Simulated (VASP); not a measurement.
# BaZrO3 (Pm-3m) in VASP: notebook

BaZrO3 is run at these levels: LDA, revPBE+D4, RPBE+D3(BJ), PBE, PBEsol+U; tasks: single point.

Program: VASP 6.6.1. These are calculated values, not measurements. Logs are shortened: lines on timing, memory, paths and dates and some standing lists are left out, and cuts for length are marked.

**1. The cell of the first run**

Symmetry: Pm-3m, No. 221, cubic system. The conventional cell has a = 4.135 Å, b = 4.135 Å, c = 4.135 Å, α = 90.00°, β = 90.00°, γ = 90.00°. Within 3.9 Å of Ba (site symmetry m-3m) lie 12 O at 2.92 Å and 8 Zr at 3.58 Å. Within 2.7 Å of Zr (site symmetry m-3m) lie 6 O at 2.07 Å. O (site symmetry 4/mmm) has 2 Zr at 2.07 Å within 2.7 Å.

**2. Single point, LDA**

INCAR

```
PREC = Accurate ; ENCUT = 1340
EDIFF = 1E-6 ; ISMEAR = -1
SIGMA = 0.05 ; LREAL = F
LASPH = T ; NELM = 120
ALGO = Normal ; ISIF = 2
LWAVE = F ; LCHARG = T
GGA = CA ; LELF = T
LVHAR = T ; NBANDS = 28
GGA_COMPAT = F
```

KPOINTS

```
Automatic mesh
0
Gamma
  6 6 6
```

POSCAR

```
BaZrO3
1.0
    4.1346933262      0.0000000000      0.0000000000
    0.0000000000      4.1346933262      0.0000000000
    0.0000000000      0.0000000000      4.1346933262
Ba Zr O
1 1 3
Direct
    0.0000000000      0.0000000000      0.0000000000
    0.5000000000      0.5000000000      0.5000000000
    0.5000000000      0.5000000000      0.0000000000
    0.5000000000      0.0000000000      0.5000000000
    0.0000000000      0.5000000000      0.5000000000
```

Potentials or basis: VASP PAW LDA potentials, release 64 (Ba_sv, Zr_sv, O_h).

Launch:

```console
> cat potpaw_LDA.64/Ba_sv/POTCAR potpaw_LDA.64/Zr_sv/POTCAR potpaw_LDA.64/O_h/POTCAR > POTCAR
> mpirun -np 1 vasp_std > vasp.out
```

OUTCAR:

```text
PREC = Accurate
   ENCUT = 1340
   EDIFF = 1E-6
   ISMEAR = -1
   LREAL = F
   LASPH = T
   NELM = 120
   ISIF = 2
   GGA = CA

 ion  position               nearest neighbor table
   1  0.000  0.000  0.000-   3 2.92   4 2.92   5 2.92   4 2.92   5 2.92   3 2.92   5 2.92   5 2.92
                             3 2.92   4 2.92   4 2.92   3 2.92   2 3.58   2 3.58   2 3.58   2 3.58
   2  0.500  0.500  0.500-   3 2.07   4 2.07   5 2.07   3 2.07   4 2.07   5 2.07   1 3.58   1 3.58
                             1 3.58   1 3.58   1 3.58   1 3.58   1 3.58   1 3.58
   3  0.500  0.500  0.000-   2 2.07   2 2.07   1 2.92   1 2.92   1 2.92   1 2.92
   4  0.500  0.000  0.500-   2 2.07   2 2.07   1 2.92   1 2.92   1 2.92   1 2.92
   5  0.000  0.500  0.500-   2 2.07   2 2.07   1 2.92   1 2.92   1 2.92   1 2.92

  LATTYP: Found a simple cubic cell.
 ALAT       =     4.1346933262

  Lattice vectors:

 A1 = (   4.1346933262,   0.0000000000,   0.0000000000)
 A2 = (   0.0000000000,   4.1346933262,   0.0000000000)
 A3 = (   0.0000000000,   0.0000000000,   4.1346933262)

Analysis of symmetry for initial positions (statically):
=====================================================================
 Subroutine PRICEL returns:
 Original cell was already a primitive cell.

 Routine SETGRP: Setting up the symmetry group for a
 simple cubic supercell.

 Subroutine GETGRP returns: Found 48 space group operations
 (whereof 48 operations were pure point group operations)
 out of a pool of 48 trial point group operations.

The static configuration has the point symmetry O_h .

Analysis of symmetry for dynamics (positions and initial velocities):
=====================================================================
 Subroutine PRICEL returns:
 Original cell was already a primitive cell.

 Routine SETGRP: Setting up the symmetry group for a
 simple cubic supercell.

 Subroutine GETGRP returns: Found 48 space group operations
 (whereof 48 operations were pure point group operations)
 out of a pool of 48 trial point group operations.

The dynamic configuration has the point symmetry O_h .

 Subroutine INISYM returns: Found 48 space group operations
 (whereof 48 operations are pure point group operations),
 and found     1 'primitive' translations

----------------------------------------------------------------------------------------

                                     Primitive cell

  volume of cell :      70.6854

  direct lattice vectors                    reciprocal lattice vectors
     4.134693326  0.000000000  0.000000000     0.241855906  0.000000000  0.000000000
     0.000000000  4.134693326  0.000000000     0.000000000  0.241855906  0.000000000
     0.000000000  0.000000000  4.134693326     0.000000000  0.000000000  0.241855906

  length of vectors
     4.134693326  4.134693326  4.134693326     0.241855906  0.241855906  0.241855906

  position of ions in fractional coordinates (direct lattice)
     0.000000000  0.000000000  0.000000000
     0.500000000  0.500000000  0.500000000
     0.500000000  0.500000000  0.000000000
     0.500000000  0.000000000  0.500000000
     0.000000000  0.500000000  0.500000000

  ion indices of the primitive-cell ions
   primitive index   ion index
                 1           1
                 2           2
                 3           3
                 4           4
                 5           5

----------------------------------------------------------------------------------------

 KPOINTS: Automatic mesh

Automatic generation of k-mesh.
 Grid dimensions read from file:
 generate k-points for:    6    6    6

 Generating k-lattice:

  Cartesian coordinates                     Fractional coordinates (reciprocal lattice)
     0.040309318  0.000000000  0.000000000     0.166666667  0.000000000  0.000000000
     0.000000000  0.040309318  0.000000000     0.000000000  0.166666667  0.000000000
     0.000000000  0.000000000  0.040309318     0.000000000  0.000000000  0.166666667

  Length of vectors
     0.040309318  0.040309318  0.040309318

  Shift w.r.t. Gamma in fractional coordinates (k-lattice)
     0.000000000  0.000000000  0.000000000

 Subroutine IBZKPT returns following result:
 ===========================================

 Found     20 irreducible k-points:

 Following reciprocal coordinates:
            Coordinates               Weight
  0.000000  0.000000  0.000000      1.000000
  0.166667  0.000000  0.000000      6.000000
  0.333333  0.000000  0.000000      6.000000
  0.500000  0.000000  0.000000      3.000000
  0.166667  0.166667  0.000000     12.000000
  0.333333  0.166667  0.000000     24.000000
[... 12 lines left out ...]
  0.500000  0.500000  0.333333      6.000000
  0.500000  0.500000  0.500000      1.000000
   k-points           NKPTS =     20   k-points in BZ     NKDIM =     20   number of bands    NBANDS=     28
   number of dos      NEDOS =    301   number of ions     NIONS =      5
   total plane-waves  NPLWV = 125000
   dimension x,y,z NGX =    50 NGY =   50 NGZ =   50
   dimension x,y,z NGXF=   100 NGYF=  100 NGZF=  100
   ions per type =               1   1   3
   NGX,Y,Z   is equivalent  to a cutoff of  20.10, 20.10, 20.10 a.u.
   NGXF,Y,Z  is equivalent  to a cutoff of  40.21, 40.21, 40.21 a.u.
 SYSTEM =  unknown system
   PREC   = accura    normal or accurate (medium, high low for compatibility)
   ISTART =      0    job   : 0-new  1-cont  2-samecut
   ICHARG =      2    charge: 1-file 2-atom 10-const
   ISPIN  =      1    spin polarized calculation?
   LNONCOLLINEAR =      F non collinear calculations
   LSORBIT =      F    spin-orbit coupling
   LASPH  =      T    aspherical Exc in radial PAW
   ENCUT  = 1340.0 eV  98.49 Ry    9.92 a.u.  12.34 12.34 12.34*2*pi/ulx,y,z
   NELM   =    120;   NELMIN=  2; NELMDL= -5     # of ELM steps
   EDIFF  = 0.1E-05   stopping-criterion for ELM
   LREAL  =      F    real-space projection
[... 7 lines left out ...]
   TEBEG  =    0.0;   TEEND  =   0.0 temperature during run
   PSTRESS=    0.0 pullay stress
   NELECT =      40.0000    total number of electrons
   NUPDOWN=      -1.0000    fix difference up-down
   EMIN   =  10.00;   EMAX   =-10.00  energy-range for DOS
   EFERMI =   0.00;   METHOD = LEGACY
   ISMEAR =    -1;   SIGMA  =   0.05  broadening in eV -4-tet -1-fermi 0-gaus
   EFERMI_NEDOS =   21; number of points for ismear=-14 and -15
   IALGO  =     38    algorithm
   IMIX   =      4    mixing-type and parameters
     AMIX     =   0.40;   BMIX     =  1.00
     AMIX_MAG =   1.60;   BMIX_MAG =  1.00
  volume/ion in A,a.u.               =      14.14        95.40
  Fermi-wavevector in a.u.,A,eV,Ry     =   1.354102  2.558883 24.947553  1.833593
  Thomas-Fermi vector in A             =   2.481302
   LORBIT       =      0    0 simple, 1 ext, 2 COOP (PROOUT), +10 PAW based schemes
   GGA     = CA    functional components
   LHFCALC =     F    Hartree Fock is set to
   AEXX    =    0.0000 exact exchange contribution
   IVDW    =     0    specifies the selected vdW correction
   LEPSILON=     F    determine dielectric tensor
   LRPA    =     F    only Hartree local field effects (RPA)
 non-spin polarized calculation
  energy-cutoff  :     1340.00
  volume of cell :       70.69
 maximum number of plane-waves:      7920
 NGX is ok and might be reduce to    50
   NGX = 25   NGY = 25   NGZ = 25

 number of electron      39.9999996 magnetization

 Free energy of the ion-electron system (eV)
  ---------------------------------------------------
  ext. energy  EPLUGINS =         0.00000000
  ---------------------------------------------------
  free energy    TOTEN  =       -45.75462693 eV

  energy without entropy =      -45.75462693  energy(sigma->0) =      -45.75462693

 E-fermi :   5.2305     XC(G=0): -11.4442

 val. band max:        4.0985501088   @ k =   0.5000   0.5000   0.5000
 cond. band min:       7.2544793523   @ k =   0.0000   0.0000   0.0000
 fundamental gap:      3.1559292435
 Fermi energy:         5.2304908663

 k-point     1 :       0.0000    0.0000    0.0000
  band No.  band energies     occupation
      1     -42.3089      2.00000
      2     -20.9157      2.00000
      3     -20.7078      2.00000
      4     -20.7078      2.00000
      5     -20.7078      2.00000
      6     -12.0205      2.00000
[... 20 lines left out ...]
     27      12.0411      0.00000
     28      12.0411      0.00000

 k-point     2 :       0.1667    0.0000    0.0000
  band No.  band energies     occupation
      1     -42.3078      2.00000
      2     -20.9961      2.00000
      3     -20.7055      2.00000
      4     -20.7055      2.00000
      5     -20.6848      2.00000
      6     -12.0460      2.00000
[... 20 lines left out ...]
     27      12.0438      0.00000
     28      12.5211      0.00000

 k-point     3 :       0.3333    0.0000    0.0000
  band No.  band energies     occupation
      1     -42.3057      2.00000
      2     -21.1429      2.00000
      3     -20.7009      2.00000
      4     -20.7009      2.00000
      5     -20.6452      2.00000
      6     -12.1922      2.00000
[... 20 lines left out ...]
     27      12.0441      0.00000
     28      12.2514      0.00000

 k-point     4 :       0.5000    0.0000    0.0000
  band No.  band energies     occupation
      1     -42.3046      2.00000
      2     -21.2119      2.00000
      3     -20.6986      2.00000
      4     -20.6986      2.00000
      5     -20.6264      2.00000
      6     -12.2701      2.00000
[... 454 lines left out ...]
     27      12.5690      0.00000
     28      13.3100      0.00000

 k-point    19 :       0.5000    0.5000    0.3333
  band No.  band energies     occupation
      1     -42.2972      2.00000
      2     -20.9913      2.00000
      3     -20.9913      2.00000
      4     -20.9172      2.00000
      5     -20.7617      2.00000
      6     -10.9702      2.00000
[... 20 lines left out ...]
     27      12.8509      0.00000
     28      13.6842      0.00000

 k-point    20 :       0.5000    0.5000    0.5000
  band No.  band energies     occupation
      1     -42.2961      2.00000
      2     -20.9880      2.00000
      3     -20.9880      2.00000
      4     -20.9880      2.00000
      5     -20.7501      2.00000
      6     -10.6312      2.00000
[... 20 lines left out ...]
     27      13.5489      0.00000
     28      13.5489      0.00000

------------------------ aborting loop because EDIFF is reached ----------------------------------------

  FORCE on cell =-STRESS in cart. coord.  units (eV):
  Direction    XX          YY          ZZ          XY          YZ          ZX
  --------------------------------------------------------------------------------------
  -------------------------------------------------------------------------------------
  Total        1.3441203      1.3441203      1.3441203      0.0000000     -0.0000000      0.0000000
  in kB       30.4662368     30.4662368     30.4662368      0.0000000     -0.0000000      0.0000000
  external PRESSURE =      30.4662368 kB  Pullay stress =       0.0000000 kB

 VOLUME and BASIS-vectors are now :
 -----------------------------------------------------------------------------
  energy-cutoff  :     1340.00
  volume of cell :       70.69
      direct lattice vectors                 reciprocal lattice vectors
     4.134693326  0.000000000  0.000000000     0.241855906  0.000000000  0.000000000
     0.000000000  4.134693326  0.000000000     0.000000000  0.241855906  0.000000000
     0.000000000  0.000000000  4.134693326     0.000000000  0.000000000  0.241855906

 POSITION                                       TOTAL-FORCE (eV/Angst)
 -----------------------------------------------------------------------------------
      0.00000      0.00000      0.00000         0.000000      0.000000      0.000000
      2.06735      2.06735      2.06735         0.000000      0.000000      0.000000
      2.06735      2.06735      0.00000         0.000000      0.000000      0.000000
      2.06735      0.00000      2.06735         0.000000      0.000000      0.000000
      0.00000      2.06735      2.06735         0.000000      0.000000      0.000000
 -----------------------------------------------------------------------------------
    total drift:                                0.000000     -0.000000      0.000000

  FREE ENERGIE OF THE ION-ELECTRON SYSTEM (eV)
  ---------------------------------------------------
  free  energy   TOTEN  =       -45.7546269335 eV

  energy  without entropy=      -45.7546269335  energy(sigma->0) =      -45.75462693
```

Wall time 2 min (1 thread of Intel Xeon Platinum 8375C at 2.90GHz (Ice Lake), shared host); peak memory 0.39 GiB.

Results:

| Item | Value |
| --- | --- |
| Free energy | -45.7546 eV |
| Pressure | 3.0 GPa |
| Band gap on the k mesh | 3.16 eV (least direct gap 3.32 eV) |

Levels at points of the mesh, in eV from the valence-band top:
```
           k point  band 18  band 19  band 20  band 21  band 22  band 23
(0.00, 0.00, 0.00)    -0.16    -0.16    -0.16     3.16     3.16     3.16
(0.50, 0.00, 0.00)    -1.82    -0.38    -0.38     3.65     5.93     5.93
(0.50, 0.50, 0.00)    -0.93    -0.67    -0.08     5.89     5.89     6.63
(0.50, 0.50, 0.50)     0.00     0.00     0.00     6.08     6.08     6.08
```

Caveat: the cell stands under pressure; spin-orbit coupling is left out, which moves the levels of the heavy elements. LDA gaps usually lie below the measured ones, often by a third to a half.

**3. Single point, revPBE+D4**

This run uses another cell than the first one, of 14.96 Å³/atom.

INCAR

```
SYSTEM = BaZrO3
ALGO     = Normal         ! electronic algorithm
EDIFF    = 1E-6           ! SCF threshold, eV
ENCUT    = 1340           ! plane-wave cutoff, eV
GGA      = RE             ! functional
GGA_COMPAT= .False.      
ISIF     = 2              ! what is computed and relaxed
ISMEAR   = -1             ! smearing method
IVDW     = 13             ! dispersion correction
LASPH    = .True.         ! aspherical terms in the spheres
LCHARG   = .False.        ! write CHGCAR
LREAL    = .False.        ! projectors in reciprocal space
LWAVE    = .False.        ! write WAVECAR
NBANDS   = 28             ! bands
NELM     = 120            ! most SCF steps
PREC     = Accurate       ! precision mode
SIGMA    = 0.05           ! smearing width, eV
```

KPOINTS

```
k-points
0
Gamma
  6 6 6
  0 0 0
```

POSCAR, as its differences from that of step 2:

```diff
@@ -2,5 +2,5 @@
 1.0
-    4.1346933262      0.0000000000      0.0000000000
-    0.0000000000      4.1346933262      0.0000000000
-    0.0000000000      0.0000000000      4.1346933262
+    4.2137720414      0.0000000000      0.0000000000
+    0.0000000000      4.2137720414      0.0000000000
+    0.0000000000      0.0000000000      4.2137720414
 Ba Zr O
```

Potentials or basis: VASP PAW PBE potentials, release 64 (Ba_sv, Zr_sv, O_h).

Launch:

```console
> cat potpaw_PBE.64/Ba_sv/POTCAR potpaw_PBE.64/Zr_sv/POTCAR potpaw_PBE.64/O_h/POTCAR > POTCAR
> mpirun -np 1 vasp_std > vasp.out
```

Run time: 4.4 min. Hardware: 1 thread of AMD EPYC 7R43 (Zen 3), shared host; peak memory 0.42 GiB.

The run converged. Its results:

```yaml
Free_energy: -41.6653 eV
Pressure: 0.8 GPa
Band_gap_on_the_k_mesh: 3.19 eV (least direct gap 3.43 eV)
Dispersion_energy_per_atom: -0.336 eV
```

Levels at points of the mesh, in eV from the valence-band top:
| k point | band 16 | band 17 | band 18 | band 19 | band 20 | band 21 | band 22 | band 23 | band 24 | band 25 |
| --- | --- | --- | --- | --- | --- | --- | --- | --- | --- | --- |
| (0.00, 0.00, 0.00) | -0.96 | -0.96 | -0.24 | -0.24 | -0.24 | 3.19 | 3.19 | 3.19 | 4.72 | 4.72 |
| (0.50, 0.00, 0.00) | -1.70 | -1.70 | -1.62 | -0.47 | -0.47 | 3.62 | 5.62 | 5.62 | 6.43 | 6.67 |
| (0.50, 0.50, 0.00) | -2.33 | -0.93 | -0.93 | -0.82 | -0.07 | 5.59 | 5.59 | 6.39 | 6.43 | 7.61 |
| (0.50, 0.50, 0.50) | -2.52 | -2.52 | 0.00 | 0.00 | 0.00 | 5.96 | 5.96 | 5.96 | 6.87 | 6.87 |

Caveat: the PAW data sets were made with another functional, which shifts forces and pressure a little; spin-orbit coupling is left out, which moves the levels of the heavy elements. A hybrid or GW would open this gap; revPBE tends to underestimate it.

**4. Single point, RPBE+D3(BJ)**

This run uses another cell than the first one, of 13.45 Å³/atom.

INCAR

```
  ALGO = Normal
  EDIFF = 1E-6
  ENCUT = 1340
  GGA = RP
  GGA_COMPAT = F
  ISIF = 2
  ISMEAR = -1
  IVDW = 12
  LASPH = T
  LCHARG = F
  LREAL = F
  LWAVE = F
  NBANDS = 28
  NELM = 120
  PREC = Accurate
  SIGMA = 0.05
```

KPOINTS

```
k-points
0
Gamma
  6 6 6
```

POSCAR, as its differences from that of step 3:

```diff
@@ -2,5 +2,5 @@
 1.0
-    4.2137720414      0.0000000000      0.0000000000
-    0.0000000000      4.2137720414      0.0000000000
-    0.0000000000      0.0000000000      4.2137720414
+    4.0669088657      0.0000000000      0.0000000000
+    0.0000000000      4.0669088657      0.0000000000
+    0.0000000000      0.0000000000      4.0669088657
 Ba Zr O
```

Launch:

```console
> cat potpaw_PBE.64/Ba_sv/POTCAR potpaw_PBE.64/Zr_sv/POTCAR potpaw_PBE.64/O_h/POTCAR > POTCAR
> mpirun -np 1 vasp_std > vasp.out
```

Run time: 2.1 min. Hardware: 1 thread of Intel Xeon Platinum 8488C (Sapphire Rapids), shared host; peak memory 0.45 GiB.

Results (log left out):

- Free energy: -47.5445 eV
- Pressure: 1.3 GPa
- Band gap on the k mesh: 3.43 eV (least direct gap 3.52 eV)
- Dispersion energy per atom: -1.718 eV

Levels at points of the mesh, in eV from the valence-band top:
| k point | band 18 | band 19 | band 20 | band 21 | band 22 | band 23 |
| --- | --- | --- | --- | --- | --- | --- |
| (0.00, 0.00, 0.00) | -0.09 | -0.09 | -0.09 | 3.43 | 3.43 | 3.43 |
| (0.50, 0.00, 0.00) | -1.84 | -0.27 | -0.27 | 3.96 | 6.35 | 6.35 |
| (0.50, 0.50, 0.00) | -0.91 | -0.51 | -0.09 | 6.30 | 6.30 | 7.01 |
| (0.50, 0.50, 0.50) | 0.00 | 0.00 | 0.00 | 6.39 | 6.39 | 6.39 |

Caveat: the dispersion term is far too large for a dense solid, which distorts pressure and volume; the PAW data sets were made with another functional, which shifts forces and pressure a little; spin-orbit coupling is left out, which moves the levels of the heavy elements. A k mesh can miss the band edges.

**5. Single point, PBE**

This run uses another cell than the first one, of 14.73 Å³/atom.

INCAR

```
SYSTEM = BaZrO3
  ALGO = Normal
  EDIFF = 1E-6
  ENCUT = 1340
  GGA = PE
  GGA_COMPAT = .FALSE.
  ISIF = 2
  ISMEAR = 0
  LASPH = .TRUE.
  LCHARG = .FALSE.
  LREAL = .FALSE.
  LWAVE = .FALSE.
  NBANDS = 28
  NELM = 120
  PREC = Accurate
  SIGMA = 0.015
```

KPOINTS

```
k-points
0
G
  6 6 6
  0 0 0
```

POSCAR, as its differences from that of step 4:

```diff
@@ -2,5 +2,5 @@
 1.0
-    4.0669088657      0.0000000000      0.0000000000
-    0.0000000000      4.0669088657      0.0000000000
-    0.0000000000      0.0000000000      4.0669088657
+    4.1913400000      0.0000000000      0.0000000000
+    0.0000000000      4.1913400000      0.0000000000
+    0.0000000000      0.0000000000      4.1913400000
 Ba Zr O
```

Launch:

```console
> cat potpaw_PBE.64/Ba_sv/POTCAR potpaw_PBE.64/Zr_sv/POTCAR potpaw_PBE.64/O_h/POTCAR > POTCAR
> mpirun -np 1 vasp_std > vasp.out
```

It took 88 s on 1 thread of Intel Xeon Platinum 8559C (Emerald Rapids), shared host; peak memory 0.46 GiB.

Results (log left out):

- Free energy: -41.7115 eV
- Pressure: 5.0 GPa
- Band gap on the k mesh: 3.19 eV (least direct gap 3.42 eV)

Levels at points of the mesh, in eV from the valence-band top:
| k point | band 17 | band 18 | band 19 | band 20 | band 21 | band 22 | band 23 | band 24 |
| --- | --- | --- | --- | --- | --- | --- | --- | --- |
| (0.00, 0.00, 0.00) | -0.98 | -0.22 | -0.22 | -0.22 | 3.19 | 3.19 | 3.19 | 4.66 |
| (0.50, 0.00, 0.00) | -1.73 | -1.68 | -0.45 | -0.45 | 3.64 | 5.71 | 5.71 | 6.43 |
| (0.50, 0.50, 0.00) | -0.93 | -0.93 | -0.78 | -0.08 | 5.68 | 5.68 | 6.46 | 6.50 |
| (0.50, 0.50, 0.50) | -2.54 | 0.00 | 0.00 | 0.00 | 5.98 | 5.98 | 5.98 | 7.00 |

Caveat: the cell stands under pressure; spin-orbit coupling is left out, which moves the levels of the heavy elements. Expect the measured gap to be larger: semilocal functionals such as PBE lack the derivative discontinuity.

(Continued in part 2 of 2.)
